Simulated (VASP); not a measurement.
# SrO (Fm-3m) in VASP: single point with PBEsol

Aim: the single point of SrO with PBEsol.

Program: VASP 6.6.1. These are calculated values, not measurements. Logs are shortened: lines on timing, memory, paths and dates and some standing lists are left out, and cuts for length are marked.

## 1. The cell of the first run

Symmetry: Fm-3m, No. 225, cubic system. The conventional cell has a = 5.133 Å, b = 5.133 Å, c = 5.133 Å, α = 90.00°, β = 90.00°, γ = 90.00°. Sr (site symmetry m-3m) has 6 O at 2.57 Å within 3.4 Å. O (site symmetry m-3m) has 6 Sr at 2.57 Å within 3.4 Å.

## 2. Single point, PBEsol

INCAR reads:

```
SYSTEM = SrO
PREC = Accurate
ENCUT = 600
EDIFF = 1E-6
ISMEAR = 0
SIGMA = 0.01
LREAL = .FALSE.
LASPH = .TRUE.
NELM = 120
ALGO = Normal
ISIF = 2
LWAVE = .FALSE.
LCHARG = .FALSE.
GGA = PS
NBANDS = 15
GGA_COMPAT = .FALSE.
```

KPOINTS reads:

```
Automatic mesh
0
G
  6 6 6
  0 0 0
```

POSCAR reads:

```
SrO
1.0
    0.0000000000      2.5663000000      2.5663000000
    2.5663000000      0.0000000000      2.5663000000
    2.5663000000      2.5663000000      0.0000000000
Sr O
1 1
Direct
    0.5000000000      0.5000000000      0.5000000000
    0.0000000000      0.0000000000      0.0000000000
```

Potentials or basis: VASP PAW PBE potentials, release 64 (Sr_sv, O).

The run is started by

```console
$ cat potpaw_PBE.64/Sr_sv/POTCAR potpaw_PBE.64/O/POTCAR > POTCAR
$ mpirun -np 1 vasp_std > vasp.out
```

OUTCAR:

```text
SYSTEM = SrO
   PREC = Accurate
   ENCUT = 600
   EDIFF = 1E-6
   ISMEAR = 0
   LREAL = .FALSE.
   LASPH = .TRUE.
   NELM = 120
   ISIF = 2
   GGA = PS

 ion  position               nearest neighbor table
   1  0.500  0.500  0.500-   2 2.57   2 2.57   2 2.57   2 2.57   2 2.57   2 2.57
   2  0.000  0.000  0.000-   1 2.57   1 2.57   1 2.57   1 2.57   1 2.57   1 2.57

  LATTYP: Found a face centered cubic cell.
 ALAT       =     5.1326000000

  Lattice vectors:

 A1 = (   0.0000000000,   2.5663000000,   2.5663000000)
 A2 = (   2.5663000000,   0.0000000000,   2.5663000000)
 A3 = (   2.5663000000,   2.5663000000,   0.0000000000)

Analysis of symmetry for initial positions (statically):
=====================================================================
 Subroutine PRICEL returns:
 Original cell was already a primitive cell.

 Routine SETGRP: Setting up the symmetry group for a
 face centered cubic supercell.

 Subroutine GETGRP returns: Found 48 space group operations
 (whereof 48 operations were pure point group operations)
 out of a pool of 48 trial point group operations.

The static configuration has the point symmetry O_h .

Analysis of symmetry for dynamics (positions and initial velocities):
=====================================================================
 Subroutine PRICEL returns:
 Original cell was already a primitive cell.

 Routine SETGRP: Setting up the symmetry group for a
 face centered cubic supercell.

 Subroutine GETGRP returns: Found 48 space group operations
 (whereof 48 operations were pure point group operations)
 out of a pool of 48 trial point group operations.

The dynamic configuration has the point symmetry O_h .

 Subroutine INISYM returns: Found 48 space group operations
 (whereof 48 operations are pure point group operations),
 and found     1 'primitive' translations

----------------------------------------------------------------------------------------

                                     Primitive cell

  volume of cell :      33.8028

  direct lattice vectors                    reciprocal lattice vectors
     0.000000000  2.566300000  2.566300000    -0.194833028  0.194833028  0.194833028
     2.566300000  0.000000000  2.566300000     0.194833028 -0.194833028  0.194833028
     2.566300000  2.566300000  0.000000000     0.194833028  0.194833028 -0.194833028

  length of vectors
     3.629296265  3.629296265  3.629296265     0.337460704  0.337460704  0.337460704

  position of ions in fractional coordinates (direct lattice)
     0.500000000  0.500000000  0.500000000
     0.000000000  0.000000000  0.000000000

  ion indices of the primitive-cell ions
   primitive index   ion index
                 1           1
                 2           2

----------------------------------------------------------------------------------------

 KPOINTS: Automatic mesh

Automatic generation of k-mesh.
 Grid dimensions read from file:
 generate k-points for:    6    6    6

 Generating k-lattice:

  Cartesian coordinates                     Fractional coordinates (reciprocal lattice)
    -0.032472171  0.032472171  0.032472171     0.166666667  0.000000000  0.000000000
     0.032472171 -0.032472171  0.032472171     0.000000000  0.166666667  0.000000000
     0.032472171  0.032472171 -0.032472171     0.000000000  0.000000000  0.166666667

  Length of vectors
     0.056243451  0.056243451  0.056243451

  Shift w.r.t. Gamma in fractional coordinates (k-lattice)
     0.000000000  0.000000000  0.000000000

 Subroutine IBZKPT returns following result:
 ===========================================

 Found     16 irreducible k-points:

 Following reciprocal coordinates:
            Coordinates               Weight
  0.000000  0.000000  0.000000      1.000000
  0.166667  0.000000  0.000000      8.000000
  0.333333  0.000000  0.000000      8.000000
  0.500000  0.000000  0.000000      4.000000
  0.166667  0.166667  0.000000      6.000000
  0.333333  0.166667  0.000000     24.000000
[... 8 lines left out ...]
 -0.333333  0.333333  0.166667     24.000000
 -0.333333  0.500000  0.166667     12.000000
   k-points           NKPTS =     16   k-points in BZ     NKDIM =     16   number of bands    NBANDS=     15
   number of dos      NEDOS =    301   number of ions     NIONS =      2
   total plane-waves  NPLWV =  27000
   dimension x,y,z NGX =    30 NGY =   30 NGZ =   30
   dimension x,y,z NGXF=    60 NGYF=   60 NGZF=   60
   ions per type =               1   1
   NGX,Y,Z   is equivalent  to a cutoff of  13.74, 13.74, 13.74 a.u.
   NGXF,Y,Z  is equivalent  to a cutoff of  27.48, 27.48, 27.48 a.u.
 SYSTEM =  SrO
   PREC   = accura    normal or accurate (medium, high low for compatibility)
   ISTART =      0    job   : 0-new  1-cont  2-samecut
   ICHARG =      2    charge: 1-file 2-atom 10-const
   ISPIN  =      1    spin polarized calculation?
   LNONCOLLINEAR =      F non collinear calculations
   LSORBIT =      F    spin-orbit coupling
   LASPH  =      T    aspherical Exc in radial PAW
   ENCUT  =  600.0 eV  44.10 Ry    6.64 a.u.   7.25  7.25  7.25*2*pi/ulx,y,z
   NELM   =    120;   NELMIN=  2; NELMDL= -5     # of ELM steps
   EDIFF  = 0.1E-05   stopping-criterion for ELM
   LREAL  =      F    real-space projection
   EDIFFG = 0.1E-04   stopping-criterion for IOM
   NSW    =      0    number of steps for IOM
   IBRION =     -1    ionic relax: 0-MD 1-quasi-New 2-CG
   NFREE  =      0    steps in history (QN), initial steepest desc. (CG)
   ISIF   =      2    stress and relaxation
   ISYM   =      2    0-nonsym 1-usesym 2-fastsym
   POTIM  = 0.5000    time-step for ionic-motion
   TEBEG  =    0.0;   TEEND  =   0.0 temperature during run
   PSTRESS=    0.0 pullay stress
   NELECT =      16.0000    total number of electrons
   NUPDOWN=      -1.0000    fix difference up-down
   EMIN   =  10.00;   EMAX   =-10.00  energy-range for DOS
   EFERMI =   0.00;   METHOD = LEGACY
   ISMEAR =     0;   SIGMA  =   0.01  broadening in eV -4-tet -1-fermi 0-gaus
   EFERMI_NEDOS =   21; number of points for ismear=-14 and -15
   IALGO  =     38    algorithm
   IMIX   =      4    mixing-type and parameters
     AMIX     =   0.40;   BMIX     =  1.00
     AMIX_MAG =   1.60;   BMIX_MAG =  1.00
  volume/ion in A,a.u.               =      16.90       114.06
  Fermi-wavevector in a.u.,A,eV,Ry     =   1.275843  2.410995 22.147245  1.627777
  Thomas-Fermi vector in A             =   2.408533
   LORBIT       =      0    0 simple, 1 ext, 2 COOP (PROOUT), +10 PAW based schemes
   GGA     = PS    functional components
   LHFCALC =     F    Hartree Fock is set to
   AEXX    =    0.0000 exact exchange contribution
   IVDW    =     0    specifies the selected vdW correction
   LEPSILON=     F    determine dielectric tensor
   LRPA    =     F    only Hartree local field effects (RPA)
 non-spin polarized calculation
 Gauss-broadening in eV      SIGMA  =   0.01
  energy-cutoff  :      600.00
  volume of cell :       33.80
 maximum number of plane-waves:      1158
 NGX is ok and might be reduce to    30
   NGX = 15   NGY = 15   NGZ = 15

 number of electron      15.9999997 magnetization

 Free energy of the ion-electron system (eV)
  ---------------------------------------------------
  ext. energy  EPLUGINS =         0.00000000
  ---------------------------------------------------
  free energy    TOTEN  =       -12.64106827 eV

  energy without entropy =      -12.64106827  energy(sigma->0) =      -12.64106827

 E-fermi :   1.6150     XC(G=0): -10.3034

 val. band max:        1.5136114484   @ k =   0.0000   0.0000   0.0000
 cond. band min:       4.6658310057   @ k =   0.5000   0.5000   0.0000
 fundamental gap:      3.1522195573
 Fermi energy:         1.6149610928

 k-point     1 :       0.0000    0.0000    0.0000
  band No.  band energies     occupation
      1     -30.7039      2.00000
      2     -13.4911      2.00000
      3     -12.3508      2.00000
      4     -12.3508      2.00000
      5     -12.3508      2.00000
      6       1.5136      2.00000
      7       1.5136      2.00000
      8       1.5136      2.00000
      9       5.3754      0.00000
     10       7.6878      0.00000
     11       7.6878      0.00000
     12       7.6878      0.00000
     13       9.8953      0.00000
     14       9.8953      0.00000
     15      14.0255      0.00000

 k-point     2 :       0.1667    0.0000    0.0000
  band No.  band energies     occupation
      1     -30.6681      2.00000
      2     -14.0537      2.00000
      3     -12.3724      2.00000
      4     -12.3724      2.00000
      5     -11.8757      2.00000
      6       0.7639      2.00000
      7       1.1765      2.00000
      8       1.1765      2.00000
      9       6.5487      0.00000
     10       7.4691      0.00000
     11       8.2321      0.00000
     12       8.2321      0.00000
     13      10.6074      0.00000
     14      10.6074      0.00000
     15      15.7296      0.00000

 k-point     3 :       0.3333    0.0000    0.0000
  band No.  band energies     occupation
      1     -30.5953      2.00000
      2     -14.7546      2.00000
      3     -12.4148      2.00000
      4     -12.4148      2.00000
      5     -11.3502      2.00000
      6      -0.2910      2.00000
      7       0.6014      2.00000
      8       0.6014      2.00000
      9       7.6528      0.00000
     10       8.6930      0.00000
     11       9.5554      0.00000
     12       9.5554      0.00000
     13      12.2040      0.00000
     14      12.2040      0.00000
     15      17.3749      0.00000
[... 199 lines left out ...]
 k-point    15 :      -0.3333    0.3333    0.1667
  band No.  band energies     occupation
      1     -30.5254      2.00000
      2     -14.4851      2.00000
      3     -12.9099      2.00000
      4     -12.7588      2.00000
      5     -11.6658      2.00000
      6       0.1502      2.00000
      7       0.8291      2.00000
      8       0.8937      2.00000
      9       7.6642      0.00000
     10       7.7832      0.00000
     11      10.5253      0.00000
     12      11.6718      0.00000
     13      13.0492      0.00000
     14      14.4430      0.00000
     15      15.2203      0.00000

 k-point    16 :      -0.3333    0.5000    0.1667
  band No.  band energies     occupation
      1     -30.5149      2.00000
      2     -14.0519      2.00000
      3     -13.2089      2.00000
      4     -12.8981      2.00000
      5     -11.9561      2.00000
      6       0.6088      2.00000
      7       1.0536      2.00000
      8       1.1720      2.00000
      9       6.0754      0.00000
     10       9.0481      0.00000
     11       9.9952      0.00000
     12      12.5876      0.00000
     13      12.7306      0.00000
     14      14.4257      0.00000
     15      15.0043      0.00000

------------------------ aborting loop because EDIFF is reached ----------------------------------------

  FORCE on cell =-STRESS in cart. coord.  units (eV):
  Direction    XX          YY          ZZ          XY          YZ          ZX
  --------------------------------------------------------------------------------------
  -------------------------------------------------------------------------------------
  Total       -0.0018155     -0.0018155     -0.0018155      0.0000000     -0.0000000     -0.0000000
  in kB       -0.0860517     -0.0860517     -0.0860517      0.0000000     -0.0000000     -0.0000000
  external PRESSURE =      -0.0860517 kB  Pullay stress =       0.0000000 kB

 VOLUME and BASIS-vectors are now :
 -----------------------------------------------------------------------------
  energy-cutoff  :      600.00
  volume of cell :       33.80
      direct lattice vectors                 reciprocal lattice vectors
     0.000000000  2.566300000  2.566300000    -0.194833028  0.194833028  0.194833028
     2.566300000  0.000000000  2.566300000     0.194833028 -0.194833028  0.194833028
     2.566300000  2.566300000  0.000000000     0.194833028  0.194833028 -0.194833028

 POSITION                                       TOTAL-FORCE (eV/Angst)
 -----------------------------------------------------------------------------------
      2.56630      2.56630      2.56630         0.000000      0.000000     -0.000000
      0.00000      0.00000      0.00000        -0.000000      0.000000      0.000000
 -----------------------------------------------------------------------------------
    total drift:                               -0.000000      0.000000      0.000000

  FREE ENERGIE OF THE ION-ELECTRON SYSTEM (eV)
  ---------------------------------------------------
  free  energy   TOTEN  =       -12.6410682738 eV

  energy  without entropy=      -12.6410682738  energy(sigma->0) =      -12.64106827
```

Wall time 30 s (1 thread of AMD EPYC 7R13, shared host); peak memory 0.14 GiB.

What came out:

| Quantity | Value |
| --- | --- |
| Free energy | -12.6411 eV |
| Pressure | 0.0 GPa |
| Band gap on the k mesh | 3.15 eV, indirect (least direct gap 3.24 eV) |

Levels at points of the mesh, in eV from the valence-band top:
| k point | band 4 | band 5 | band 6 | band 7 | band 8 | band 9 | band 10 | band 11 | band 12 | band 13 |
| --- | --- | --- | --- | --- | --- | --- | --- | --- | --- | --- |
| (0.00, 0.00, 0.00) | -13.86 | -13.86 | 0.00 | 0.00 | 0.00 | 3.86 | 6.17 | 6.17 | 6.17 | 8.38 |
| (0.50, 0.00, 0.00) | -13.95 | -12.67 | -2.24 | -1.16 | -1.16 | 6.51 | 8.33 | 8.88 | 8.88 | 12.02 |
| (0.50, 0.50, 0.00) | -14.25 | -14.25 | -0.43 | -0.08 | -0.08 | 3.15 | 7.80 | 10.23 | 10.27 | 11.20 |

Caveat: the PAW data sets were made with another functional, which shifts forces and pressure a little.
